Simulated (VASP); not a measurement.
The system is P.

```
P
1.0
    -1.14900    1.14900    3.01387
     1.14900   -1.14900    3.01387
     1.14900    1.14900   -3.01387
P
1
Direct
  0.50000 0.50000 0.00000
```

```yaml
Program: VASP 6.6.1
Task: relaxation of cell and atoms
Functional: PBEsol
Potentials_or_basis: VASP PAW PBE potentials, release 64 (P)
Cutoff: 600 eV
k_mesh: 34 × 34 × 34
Occupations: gaussian, width 0.1 eV
Spin: no spin polarisation
```

At the start: pressure 0.3 GPa; volume 15.92 Å³/atom.

Q: Where does the relaxation end?

A: Over 11 steps the energy falls by 14.2 meV/atom and the volume is 17.12 Å³/atom (+7.6 %); space group I4/mmm (No. 139, to 0.1 Å) before and after.

Step by step:
```
step  energy change (eV)  largest force (eV/Å)  pressure (GPa)  volume (Å³)
   1              0.0000                0.0000            0.30        15.92
   2             -0.0036                0.0000            0.73        15.98
   3             -0.0084                0.0000            2.54        16.16
   4             -0.0100                0.0000            2.14        16.30
   5             -0.0131                0.0000            1.08        16.71
   6             -0.0134                0.0000           -0.63        17.55
   7             -0.0141                0.0000            0.08        17.18
   8             -0.0142                0.0000            0.11        17.15
   9             -0.0142                0.0000            0.16        17.13
  10             -0.0142                0.0000            0.08        17.12
  11             -0.0142                0.0000            0.03        17.12
```

Final structure:
```
P
1.0
    -1.13681    1.13681    3.31154
     1.13681   -1.13681    3.31154
     1.13681    1.13681   -3.31154
P
1
Cartesian
  0.0000 0.0000 3.3115
```

Caveat: the PAW data sets were made with another functional, which shifts forces and pressure a little; an odd number of electrons without spin polarisation forces a metal; a magnetic or distorted state may lie lower.

The PBEsol cell relaxation behind this took 62 min of wall time on one MPI rank of Intel Xeon 8259CL. Launch command: `mpirun -np 1 vasp_std > vasp.out`. The host was shared, so the time is rough.
